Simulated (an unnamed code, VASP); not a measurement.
# La3RuN4: VASP beside the unnamed code

The input INCAR:

```
SYSTEM = La3RuN4
PREC = Accurate ; ENCUT = 520
EDIFF = 1E-6 ; ISMEAR = 0
SIGMA = 0.1 ; LREAL = .False.
LASPH = .True. ; NELM = 60
ALGO = Normal ; ISIF = 2
LWAVE = .False. ; LCHARG = .True.
GGA = PE ; LELF = .True.
LVHAR = .True. ; NBANDS = 44
```

The input KPOINTS:

```
regular mesh
0
Gamma
  8 8 4
  0 0 0
```

POSCAR

```
La3RuN4
1.0
    4.0664754550      0.0000000000      0.0000000000
    0.0000000000      4.0664754550      0.0000000000
    0.0000000000      0.0000000000     10.5511839779
La Ru N
3 1 4
Direct
    0.0000000000      0.0000000000      0.5492442470
    0.5000000000      0.5000000000      0.3253454006
    0.5000000000      0.5000000000      0.9670925950
    0.0000000000      0.0000000000      0.0910797293
    0.5000000000      0.0000000000      0.0903742746
    0.5000000000      0.0000000000      0.4432452444
    0.0000000000      0.5000000000      0.0903742746
    0.0000000000      0.5000000000      0.4432452444
```

Input for the unnamed code:

```yaml
crystal:
  lattice:
    - [4.066475455, 0.0, 0.0]
    - [0.0, 4.066475455, 0.0]
    - [0.0, 0.0, 10.5511839779]
  atoms:
    - { symbol: La, position: [0.0, 0.0, 0.549244247] }
    - { symbol: La, position: [0.5, 0.5, 0.3253454006] }
    - { symbol: La, position: [0.5, 0.5, 0.967092595] }
    - { symbol: Ru, position: [0.0, 0.0, 0.0910797293] }
    - { symbol: "N", position: [0.5, 0.0, 0.0903742746] }
    - { symbol: "N", position: [0.5, 0.0, 0.4432452444] }
    - { symbol: "N", position: [0.0, 0.5, 0.0903742746] }
    - { symbol: "N", position: [0.0, 0.5, 0.4432452444] }
basis:
  ecutwfc: 420
kpoints:
  mp_grid: { grid: [8, 8, 4] }
  band_path:
    path:
      - [[0.0, 0.0, 0.0], [0.0, 0.5, 0.0], [0.5, 0.5, 0.0], [0.0, 0.0, 0.0], [0.0, 0.0, 0.5], [0.0, 0.5, 0.5], [0.5, 0.5, 0.5], [0.0, 0.0, 0.5]]
      - [[0.0, 0.5, 0.0], [0.0, 0.5, 0.5]]
      - [[0.5, 0.5, 0.0], [0.5, 0.5, 0.5]]
    npoints: 14
hamiltonian:
  xc: pbe
scf:
  occupations: { method: gaussian, width: 0.1 }
  n_extra_bands: 20
output:
  forces: true
  stress: true
  eigenvalues: true
  populations: true
  dos: { projected: true, de: 0.02, nscf_kmesh: { grid: [10, 10, 5] } }
  bader: true
  write_density: true
  write_potential: true
  elf: true
  volumetric_format: npy
```

Alike in both runs: task single point; functional PBE; k mesh 8 × 8 × 4; occupations gaussian, width 0.1 eV; no spin polarisation.

|  | VASP | unnamed code |
| --- | --- | --- |
| version | VASP 6.6.1 | unnamed code |
| potentials or method | VASP PAW PBE potentials, release 64 (La, Ru_pv, N) | scalar-relativistic, plane waves, PAW |
| plane-wave cutoff (eV) | 520 | 420 |
| valence electrons in the cell | 67 | 69 |

|  | VASP | unnamed code | unnamed code less VASP |
| --- | --- | --- | --- |
| gap on the k mesh at the Fermi level (eV) | none | none | - |
| pressure (GPa) | -0.1 | 0.0 | +0.13 |
| traceless stress, the component that is largest in VASP (GPa) | -0.06 | -0.02 | +0.038 |
| rms of the force components (eV/Å) | 0.006 | 0.001 | -0.0051 |

Atom by atom the forces differ by 0.006 eV/Å (rms over components). A gap of «none» marks a metal or a gap that the smearing closes. The functional is the same, so the differences come from potentials, cutoffs and numerics. VASP's potentials hold 67 valence electrons a cell and the unnamed code's 69, so a difference there can come from the potentials and not from the codes.

Neither program's run includes spin-orbit coupling.

Time and hardware:

- unnamed code: 112 s of wall time on 1 thread of an AMD EPYC 9R45 (Zen 5), started by `dft run input.yaml --threads 1 --pin off --max-ram 2560MiB --backend cpu --events-out ev --progress --plain --runs-dir out`.

Each run was timed once on a host shared with other jobs, which can slow it. A time includes anything else that the run computed. The unnamed code was a development build.
